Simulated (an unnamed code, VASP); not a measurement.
# Two plane-wave programs on KHfO2

```
K Hf O
1.0
     3.02894   -3.12417    0.00000
     3.02894    3.12417    0.00000
     0.00000    0.00000    5.71252
K Hf O
2 2 4
Direct
  0.87500 0.12500 0.29170
  0.12500 0.87500 0.79170
  0.65608 0.34392 0.78564
  0.34392 0.65608 0.28564
  0.35729 0.15599 0.10712
  0.64271 0.84401 0.60712
  0.15599 0.35729 0.60712
  0.84401 0.64271 0.10712
```

Alike in both runs: task single point; functional PBE; k mesh 4 × 4 × 4; occupations gaussian, width 0.1 eV; no spin polarisation.

|  | VASP | unnamed code |
| --- | --- | --- |
| version | VASP 6.6.1 | unnamed code |
| potentials or method | VASP PAW PBE potentials, release 64 (K_sv, Hf_pv, O), cutoff 520 eV | scalar-relativistic, plane waves, PAW |
| valence electrons in the cell | 62 | 94 |

|  | VASP | unnamed code | unnamed code less VASP |
| --- | --- | --- | --- |
| gap on the k mesh at the Fermi level (eV) | none | none | - |
| pressure (GPa) | -0.8 | -0.5 | +0.29 |
| traceless stress, the component that is largest in VASP (GPa) | -4.57 | -4.59 | -0.023 |
| rms of the force components (eV/Å) | 1.108 | 1.081 | -0.0265 |

Atom by atom the forces differ by 0.032 eV/Å (rms over components). A gap of «none» marks a metal or a gap that the smearing closes. VASP's potentials hold 62 valence electrons a cell and the unnamed code's 94, so a difference there can come from the potentials and not from the codes.

The k mesh is coarse, so the values compare programs but aren't converged. Spin-orbit coupling is off throughout.

Cost of the runs:

- unnamed code: 9.9 s of wall time on 1 thread of an Intel Xeon at 2.7 GHz, started by `dft run input.yaml --threads 1 --pin off --max-ram 2560MiB --backend cpu --events-out ev --progress --plain --runs-dir out`.

Each time is that of a single run on a shared host, so it is rough. A time includes anything else that the run computed. The unnamed code was a development build. These times show the scale of the cost.
